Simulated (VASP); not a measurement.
Input of a VASP 6.6.1 run:

Contents of INCAR:

```
ALGO = Normal
EDIFF = 1E-6
ENCUT = 500
GGA = PE
GGA_COMPAT = F
ISIF = 2
ISMEAR = 0
LASPH = T
LCHARG = T
LELF = T
LMAXMIX = 6
LREAL = F
LVHAR = T
LWAVE = F
NBANDS = 24
NELM = 200
PREC = Accurate
SIGMA = 0.1
```

The input KPOINTS:

```
k-points
0
Gamma
  12 12 6
```

Contents of POSCAR:

```
TmSb2Cl2
1.0
    5.4742924156      0.0000000000      0.0000000000
   -2.7371462078      4.7408762997      0.0000000000
    0.0000000000      0.0000000000      6.9758504665
Tm Sb Cl
1 2 2
Direct
    0.0000000000      0.0000000000      0.5000000000
    0.6666666667      0.3333333333      0.5618162842
    0.3333333333      0.6666666667      0.4381837158
    0.6666666667      0.3333333333      0.1986100109
    0.3333333333      0.6666666667      0.8013899891
```

Potentials or basis: VASP PAW PBE potentials, release 64 (Tm_3, Sb, Cl), 4f in core.

Launch:

```console
$ cat potpaw_PBE.64/Tm_3/POTCAR potpaw_PBE.64/Sb/POTCAR potpaw_PBE.64/Cl/POTCAR > POTCAR
$ mpirun -np 1 vasp_std > vasp.out
```

Problem. Estimate the band gap on the k mesh.

Solution. Zero (an odd number of electrons rules out a gap without spin polarisation).

Problem. Estimate the largest force.

Solution. 0.027 eV/Å.

Problem. What does it give for the pressure?

Solution. 0.1 GPa.

Stress tensor (GPa, compression positive):
```
 0.19  0.00  0.00
 0.00  0.19  0.00
 0.00  0.00 -0.11
```

Caveat: spin-orbit coupling is left out, which moves the levels of the heavy elements; the 4f electrons are frozen in the core, so they carry no moment and show no levels; an odd number of electrons without spin polarisation forces a metal; a magnetic or distorted state may lie lower; the run has no spin polarisation. With open d or f shells a metallic result of PBE can be an artefact of self-interaction; +U or a hybrid may open a gap.

Time and hardware: the PBE single point behind this (5 atoms in its input) took 4 min on one MPI rank of Intel Xeon 6975P-C (Granite Rapids). The host was shared with other jobs, which can slow a run.
